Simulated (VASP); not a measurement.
# NiPdO2 (R-3m) in VASP: notebook

NiPdO2 is run at these levels: r2SCAN+U, PBEsol; tasks: single point.

Everything below comes from runs of VASP 6.6.1. Logs are shortened: lines on timing, memory, paths and dates and some standing lists are left out, and cuts for length are marked.

## Step 1: The cell of the first run

Symmetry: R-3m, No. 166, trigonal system. Conventional cell: a = 3.272 Å, b = 3.272 Å, c = 18.530 Å, α = 90.00°, β = 90.00°, γ = 120.00°. Pd (site symmetry -3m) has 2 O at 1.98 Å within 2.6 Å. Ni (site symmetry -3m) has 6 O at 2.19 Å within 2.9 Å. Within 2.6 Å of O (site symmetry 3m) lie 1 Pd at 1.98 Å and 3 Ni at 2.19 Å.

## Step 2: Single point, r2SCAN+U

File POSCAR:

```
NiPdO2
1.0
    1.6359725900      0.9445292100      6.1767413800
   -1.6359725900      0.9445292100      6.1767413800
    0.0000000000     -1.8890584300      6.1767413800
Pd Ni O
1 1 2
Direct
    0.0000000000      0.0000000000      0.0000000000
    0.5000000000      0.5000000000      0.5000000000
    0.1066000000      0.1066000000      0.1066000000
    0.8934000000      0.8934000000      0.8934000000
```

File INCAR.step1:

```
SYSTEM = NiPdO2
ALGO     = Normal         ! electronic algorithm
EDIFF    = 1E-4           ! SCF threshold, eV
ENCUT    = 520            ! plane-wave cutoff, eV
GGA      = PE             ! functional
ISMEAR   = 0              ! smearing method
LASPH    = .True.         ! aspherical terms in the spheres
LCHARG   = .False.        ! write CHGCAR
LDAU     = .True.         ! DFT+U
LDAUJ    = 0 0 0        
LDAUL    = 2 2 -1         ! shell
LDAUTYPE = 2            
LDAUU    = 6 6 0          ! U, eV
LMAXMIX  = 4              ! l up to which the mixer works
LREAL    = .False.        ! projectors in reciprocal space
LWAVE    = .True.         ! write WAVECAR
NBANDS   = 24             ! bands
NELM     = 150            ! most SCF steps
PREC     = Accurate       ! precision mode
SIGMA    = 0.05           ! smearing width, eV
```

File INCAR.step2:

```
SYSTEM = NiPdO2
ALGO     = Normal         ! electronic algorithm
EDIFF    = 1E-6           ! SCF threshold, eV
ENCUT    = 520            ! plane-wave cutoff, eV
ISIF     = 2              ! what is computed and relaxed
ISMEAR   = 0              ! smearing method
ISTART   = 1            
LASPH    = .True.         ! aspherical terms in the spheres
LCHARG   = .True.         ! write CHGCAR
LDAU     = .True.         ! DFT+U
LDAUJ    = 0 0 0        
LDAUL    = 2 2 -1         ! shell
LDAUPRINT= 1            
LDAUTYPE = 2            
LDAUU    = 6 6 0          ! U, eV
LELF     = .True.         ! ELF
LMAXMIX  = 4              ! l up to which the mixer works
LMIXTAU  = .True.       
LREAL    = .False.        ! projectors in reciprocal space
LVHAR    = .True.       
LWAVE    = .False.        ! write WAVECAR
METAGGA  = R2SCAN         ! meta-GGA
NBANDS   = 24             ! bands
NELM     = 150            ! most SCF steps
PREC     = Accurate       ! precision mode
SIGMA    = 0.05           ! smearing width, eV
```

File KPOINTS:

```
k-points
0
Gamma
  7 7 7
  0 0 0
```

Potentials or basis: VASP PAW PBE potentials, release 64 (Pd, Ni, O).

Command:

```sh
$ cat potpaw_PBE.64/Pd/POTCAR potpaw_PBE.64/Ni/POTCAR potpaw_PBE.64/O/POTCAR > POTCAR
$ cp INCAR.step1 INCAR
$ mpirun -np 1 vasp_std > vasp.out
$ cp INCAR.step2 INCAR
$ mpirun -np 1 vasp_std > vasp.out
```

OUTCAR:

```text
SYSTEM = NiPdO2
   EDIFF = 1E-6
   ENCUT = 520
   ISIF = 2
   ISMEAR = 0
   ISTART = 1
   LASPH = .True.
   LREAL = .False.
   METAGGA = R2SCAN
   NELM = 150
   PREC = Accurate

 ion  position               nearest neighbor table
   1  0.000  0.000  0.000-   3 1.98   4 1.98
   2  0.500  0.500  0.500-   3 2.19   4 2.19   3 2.19   3 2.19   4 2.19   4 2.19
   3  0.107  0.107  0.107-   1 1.98   2 2.19   2 2.19   2 2.19
   4  0.893  0.893  0.893-   1 1.98   2 2.19   2 2.19   2 2.19

  LATTYP: Found a trigonal (rhomboedric) cell.
 ALAT       =     6.4591544198
 COS(alpha) =     0.8716988038

  Lattice vectors:

 A1 = (   1.6359725900,   0.9445292100,   6.1767413800)
 A2 = (  -1.6359725900,   0.9445292100,   6.1767413800)
 A3 = (   0.0000000000,  -1.8890584300,   6.1767413800)

Analysis of symmetry for initial positions (statically):
=====================================================================
 Subroutine PRICEL returns:
 Original cell was already a primitive cell.

 Routine SETGRP: Setting up the symmetry group for a
 trigonal (rhombohedral) supercell.

 Subroutine GETGRP returns: Found 12 space group operations
 (whereof 12 operations were pure point group operations)
 out of a pool of 12 trial point group operations.

The static configuration has the point symmetry D_3d.

Analysis of symmetry for dynamics (positions and initial velocities):
=====================================================================
 Subroutine PRICEL returns:
 Original cell was already a primitive cell.

 Routine SETGRP: Setting up the symmetry group for a
 trigonal (rhombohedral) supercell.

 Subroutine GETGRP returns: Found 12 space group operations
 (whereof 12 operations were pure point group operations)
 out of a pool of 12 trial point group operations.

The dynamic configuration has the point symmetry D_3d.

 Subroutine INISYM returns: Found 12 space group operations
 (whereof 12 operations are pure point group operations),
 and found     1 'primitive' translations

----------------------------------------------------------------------------------------

                                     Primitive cell

  volume of cell :      57.2667

  direct lattice vectors                    reciprocal lattice vectors
     1.635972590  0.944529210  6.176741380     0.305628592  0.176454750  0.053965888
    -1.635972590  0.944529210  6.176741380    -0.305628592  0.176454750  0.053965888
     0.000000000 -1.889058430  6.176741380     0.000000000 -0.352909501  0.053965888

  length of vectors
     6.459154420  6.459154420  6.459154420     0.357011810  0.357011810  0.357011811

  position of ions in fractional coordinates (direct lattice)
     0.000000000  0.000000000  0.000000000
     0.500000000  0.500000000  0.500000000
     0.106600000  0.106600000  0.106600000
     0.893400000  0.893400000  0.893400000

  ion indices of the primitive-cell ions
   primitive index   ion index
                 1           1
                 2           2
                 3           3
                 4           4

----------------------------------------------------------------------------------------

[... 97 lines left out ...]
   J (eV)           for each species LDAUJ =   0.0  0.0  0.0
   METAGGA = R2SCAN    functional components
   LHFCALC =     F    Hartree Fock is set to
   AEXX    =    0.0000 exact exchange contribution
   IVDW    =     0    specifies the selected vdW correction
   LEPSILON=     F    determine dielectric tensor
   LRPA    =     F    only Hartree local field effects (RPA)
 non-spin polarized calculation
 Gauss-broadening in eV      SIGMA  =   0.05
  energy-cutoff  :      520.00
  volume of cell :       57.27
 maximum number of plane-waves:      1559
   NGX = 23   NGY = 23   NGZ = 23

atom =   1  type =  1  l = 2

 onsite density matrix

spin component  1

  0.9657  0.0000 -0.0000 -0.0017 -0.0000
  0.0000  0.9763 -0.0000 -0.0000 -0.0017
 -0.0000 -0.0000  0.5995 -0.0000 -0.0000
 -0.0017 -0.0000 -0.0000  0.9763  0.0000
 -0.0000 -0.0017 -0.0000  0.0000  0.9657

spin component  2

  0.9657  0.0000 -0.0000 -0.0017 -0.0000
  0.0000  0.9763 -0.0000 -0.0000 -0.0017
 -0.0000 -0.0000  0.5995 -0.0000 -0.0000
 -0.0017 -0.0000 -0.0000  0.9763  0.0000
 -0.0000 -0.0017 -0.0000  0.0000  0.9657

 occupancies and eigenvectors

  o =  0.5995  v =  0.0000  0.0000  1.0000  0.0000  0.0000  0.0000  0.0000  0.0000  0.0000  0.0000      0.0000  0.0000  0.0000  0.0000  0.0000  0.0000  0.0000  0.0000  0.0000  0.0000
  o =  0.5995  v =  0.0000  0.0000  0.0000  0.0000  0.0000  0.0000  0.0000  1.0000  0.0000  0.0000      0.0000  0.0000  0.0000  0.0000  0.0000  0.0000  0.0000  0.0000  0.0000  0.0000
  o =  0.9654  v =  0.9878  0.0000 -0.0000  0.1555  0.0000  0.0000  0.0000  0.0000  0.0000  0.0000      0.0000  0.0000  0.0000  0.0000  0.0000  0.0000  0.0000  0.0000  0.0000  0.0000
  o =  0.9654  v =  0.0000  0.0000  0.0000  0.0000  0.0000  0.9878  0.0000 -0.0000  0.1555  0.0000      0.0000  0.0000  0.0000  0.0000  0.0000  0.0000  0.0000  0.0000  0.0000  0.0000
  o =  0.9654  v = -0.0000  0.1555 -0.0000 -0.0000  0.9878  0.0000  0.0000  0.0000  0.0000  0.0000      0.0000  0.0000  0.0000  0.0000  0.0000  0.0000  0.0000  0.0000  0.0000  0.0000
  o =  0.9654  v =  0.0000  0.0000  0.0000  0.0000  0.0000 -0.0000  0.1555 -0.0000 -0.0000  0.9878      0.0000  0.0000  0.0000  0.0000  0.0000  0.0000  0.0000  0.0000  0.0000  0.0000
  o =  0.9766  v =  0.0000 -0.9878 -0.0000 -0.0000  0.1555  0.0000  0.0000  0.0000  0.0000  0.0000      0.0000  0.0000  0.0000  0.0000  0.0000  0.0000  0.0000  0.0000  0.0000  0.0000
  o =  0.9766  v =  0.0000  0.0000  0.0000  0.0000  0.0000  0.0000 -0.9878 -0.0000 -0.0000  0.1555      0.0000  0.0000  0.0000  0.0000  0.0000  0.0000  0.0000  0.0000  0.0000  0.0000
  o =  0.9766  v =  0.0000  0.0000  0.0000  0.0000  0.0000 -0.1555 -0.0000 -0.0000  0.9878  0.0000      0.0000  0.0000  0.0000  0.0000  0.0000  0.0000  0.0000  0.0000  0.0000  0.0000
  o =  0.9766  v = -0.1555 -0.0000 -0.0000  0.9878  0.0000  0.0000  0.0000  0.0000  0.0000  0.0000      0.0000  0.0000  0.0000  0.0000  0.0000  0.0000  0.0000  0.0000  0.0000  0.0000

atom =   2  type =  2  l = 2

 onsite density matrix

spin component  1

  0.8357  0.0000  0.0000  0.1852  0.0000
  0.0000  0.7329 -0.0000  0.0000  0.1852
  0.0000 -0.0000  0.9753  0.0000 -0.0000
  0.1852  0.0000  0.0000  0.7329  0.0000
  0.0000  0.1852 -0.0000  0.0000  0.8357

spin component  2

  0.8357  0.0000  0.0000  0.1852  0.0000
  0.0000  0.7329 -0.0000  0.0000  0.1852
  0.0000 -0.0000  0.9753  0.0000 -0.0000
  0.1852  0.0000  0.0000  0.7329  0.0000
  0.0000  0.1852 -0.0000  0.0000  0.8357

 occupancies and eigenvectors

  o =  0.5922  v = -0.0000  0.7961 -0.0000  0.0000 -0.6052  0.0000  0.0000  0.0000  0.0000  0.0000      0.0000  0.0000  0.0000  0.0000  0.0000  0.0000  0.0000  0.0000  0.0000  0.0000
  o =  0.5922  v =  0.0000  0.0000  0.0000  0.0000  0.0000 -0.0000  0.7961 -0.0000  0.0000 -0.6052      0.0000  0.0000  0.0000  0.0000  0.0000  0.0000  0.0000  0.0000  0.0000  0.0000
  o =  0.5922  v =  0.0000  0.0000  0.0000  0.0000  0.0000  0.6052  0.0000 -0.0000 -0.7961 -0.0000      0.0000  0.0000  0.0000  0.0000  0.0000  0.0000  0.0000  0.0000  0.0000  0.0000
  o =  0.5922  v =  0.6052  0.0000 -0.0000 -0.7961 -0.0000  0.0000  0.0000  0.0000  0.0000  0.0000      0.0000  0.0000  0.0000  0.0000  0.0000  0.0000  0.0000  0.0000  0.0000  0.0000
  o =  0.9753  v =  0.0000  0.0000  0.0000  0.0000  0.0000 -0.0000  0.0000  1.0000 -0.0000  0.0000      0.0000  0.0000  0.0000  0.0000  0.0000  0.0000  0.0000  0.0000  0.0000  0.0000
  o =  0.9753  v = -0.0000  0.0000  1.0000 -0.0000  0.0000  0.0000  0.0000  0.0000  0.0000  0.0000      0.0000  0.0000  0.0000  0.0000  0.0000  0.0000  0.0000  0.0000  0.0000  0.0000
  o =  0.9765  v = -0.0000 -0.6052  0.0000 -0.0000 -0.7961  0.0000  0.0000  0.0000  0.0000  0.0000      0.0000  0.0000  0.0000  0.0000  0.0000  0.0000  0.0000  0.0000  0.0000  0.0000
  o =  0.9765  v =  0.0000  0.0000  0.0000  0.0000  0.0000 -0.0000 -0.6052  0.0000 -0.0000 -0.7961      0.0000  0.0000  0.0000  0.0000  0.0000  0.0000  0.0000  0.0000  0.0000  0.0000
  o =  0.9765  v =  0.7961 -0.0000  0.0000  0.6052 -0.0000  0.0000  0.0000  0.0000  0.0000  0.0000      0.0000  0.0000  0.0000  0.0000  0.0000  0.0000  0.0000  0.0000  0.0000  0.0000
  o =  0.9765  v =  0.0000  0.0000  0.0000  0.0000  0.0000  0.7961 -0.0000  0.0000  0.6052 -0.0000      0.0000  0.0000  0.0000  0.0000  0.0000  0.0000  0.0000  0.0000  0.0000  0.0000

 number of electron      32.0000007 magnetization

 Free energy of the ion-electron system (eV)
  ---------------------------------------------------
  ext. energy  EPLUGINS =         0.00000000
  ---------------------------------------------------
  free energy    TOTEN  =       -41.77182690 eV

  energy without entropy =      -41.76639799  energy(sigma->0) =      -41.76911245

 E-fermi :   2.9968     XC(G=0): -11.0904

 val. band max:        2.9943762918   @ k =  -0.4286   0.2857   0.2857
 cond. band min:       3.0114572940   @ k =   0.4286   0.2857   0.1429
 fundamental gap:      0.0170810022
 Fermi energy:         2.9968178045

 k-point     1 :       0.0000    0.0000    0.0000
  band No.  band energies     occupation
      1     -16.2632      2.00000
      2     -15.3645      2.00000
      3      -3.5610      2.00000
      4      -1.8846      2.00000
      5      -1.8846      2.00000
      6      -1.0512      2.00000
[... 637 lines left out ...]
     23      15.8319      0.00000
     24      16.2366      0.00000

 [... further k-points ...]

------------------------ aborting loop because EDIFF is reached ----------------------------------------

  FORCE on cell =-STRESS in cart. coord.  units (eV):
  Direction    XX          YY          ZZ          XY          YZ          ZX
  --------------------------------------------------------------------------------------
  -------------------------------------------------------------------------------------
  Total      -10.3102802    -10.3102802     -8.9846755      0.0000000      0.0000000      0.0000000
  in kB     -288.4555947   -288.4555936   -251.3685235      0.0000000      0.0000001      0.0000000
  external PRESSURE =    -276.0932373 kB  Pullay stress =       0.0000000 kB

 VOLUME and BASIS-vectors are now :
 -----------------------------------------------------------------------------
  energy-cutoff  :      520.00
  volume of cell :       57.27
      direct lattice vectors                 reciprocal lattice vectors
     1.635972590  0.944529210  6.176741380     0.305628592  0.176454750  0.053965888
    -1.635972590  0.944529210  6.176741380    -0.305628592  0.176454750  0.053965888
     0.000000000 -1.889058430  6.176741380     0.000000000 -0.352909501  0.053965888

 POSITION                                       TOTAL-FORCE (eV/Angst)
 -----------------------------------------------------------------------------------
      0.00000      0.00000      0.00000        -0.000000      0.000000      0.000000
      0.00000     -0.00000      9.26511         0.000000      0.000000     -0.000000
      0.00000     -0.00000      1.97532        -0.000000     -0.000000      1.801869
      0.00000     -0.00000     16.55490        -0.000000      0.000000     -1.801869
 -----------------------------------------------------------------------------------
    total drift:                               -0.000000      0.000000     -0.000000

  FREE ENERGIE OF THE ION-ELECTRON SYSTEM (eV)
  ---------------------------------------------------
  free  energy   TOTEN  =       -41.7718269016 eV

  energy  without entropy=      -41.7663979905  energy(sigma->0) =      -41.76911245
```

It took 18 min on 1 thread of AMD EPYC 7R13, shared host; peak memory 0.4 GiB.

Results:

| Item | Value |
| --- | --- |
| Free energy | -41.7718 eV |
| Pressure | -27.6 GPa |
| Largest force | 1.802 eV/Å |
| Band gap on the k mesh | zero (bands 16 and 17 overlap by 0.37 eV) |

Forces on the atoms (eV/Å):
```
Pd   0.000  0.000  0.000
Ni   0.000  0.000  0.000
O    0.000  0.000  1.802
O    0.000  0.000 -1.802
```

Stress tensor (GPa, compression positive):
```
-28.85   0.00   0.00
  0.00 -28.85   0.00
  0.00   0.00 -25.14
```

Eigenvalues of the final occupation matrices:
| site | spin | trace | eigenvalues |
| --- | --- | --- | --- |
| site 1 d | 1 | 4.48 | 0.60 0.97 0.97 0.98 0.98 |
| site 1 d | 2 | 4.48 | 0.60 0.97 0.97 0.98 0.98 |
| site 2 d | 1 | 4.11 | 0.59 0.59 0.98 0.98 0.98 |
| site 2 d | 2 | 4.11 | 0.59 0.59 0.98 0.98 0.98 |

Caveat: the cell stands under tension; the PAW data sets were made with another functional, which shifts forces and pressure a little; the run has no spin polarisation; U without spin polarisation on a metal has little footing. Spin polarisation is off, so any magnetic state and its effect on volume and gap are missing.

## Step 3: Single point, PBEsol, collinear spin, ferromagnetic start

File INCAR:

```
PREC     = Accurate       # precision mode
ENCUT    = 520            # plane-wave cutoff, eV
EDIFF    = 1E-6           # SCF threshold, eV
ISMEAR   = 0              # smearing method
SIGMA    = 0.05           # smearing width, eV
LREAL    = F              # projectors in reciprocal space
LASPH    = T              # aspherical terms in the spheres
NELM     = 150            # most SCF steps
ALGO     = Normal         # electronic algorithm
ISIF     = 2              # what is computed and relaxed
LWAVE    = F              # write WAVECAR
LCHARG   = F              # write CHGCAR
ISPIN    = 2              # spin polarisation
MAGMOM   = 0 1 0 0        # initial moments
LORBIT   = 11             # projections on sites
NUPDOWN  = 1.0            # fixed moment
LMAXMIX  = 4              # l up to which the mixer works
GGA      = PS             # functional
NBANDS   = 28             # bands
```

File KPOINTS:

```
Automatic mesh
0
Gamma
  7 7 7
```

POSCAR is that of step 2.

Potentials or basis: VASP PAW PBE potentials, release 64 (Pd, Ni, O).

Command:

```sh
$ cat potpaw_PBE.64/Pd/POTCAR potpaw_PBE.64/Ni/POTCAR potpaw_PBE.64/O/POTCAR > POTCAR
$ mpirun -np 1 vasp_std > vasp.out
```

It took 11 min on 1 thread of AMD EPYC 7R13, shared host; peak memory 0.48 GiB.

Results (log left out):

```
Free energy                                           : -23.3823 eV
Pressure                                              : -26.6 GPa
Largest force                                         : 1.067 eV/Å
Net moment                                            : 1.00 μB per cell
Site moments                                          : Pd -0.14; Ni +1.05; O +0.04 μB
Valence electrons inside the program's atomic spheres : Pd 9.14; Ni 8.70; O 4.83
```

Forces on the atoms (eV/Å):
```
Pd   0.000  0.000  0.000
Ni   0.000  0.000  0.000
O    0.000  0.000  1.067
O    0.000  0.000 -1.067
```

Stress tensor (GPa, compression positive):
```
-26.44   0.00   0.00
  0.00 -26.44   0.00
  0.00   0.00 -27.00
```

Caveat: the cell stands under tension; the PAW data sets were made with another functional, which shifts forces and pressure a little; the total moment is fixed, so each spin has its own Fermi level and the state may be an excited one; a cell with one magnetic atom can't hold antiferromagnetic order, which such compounds often take.
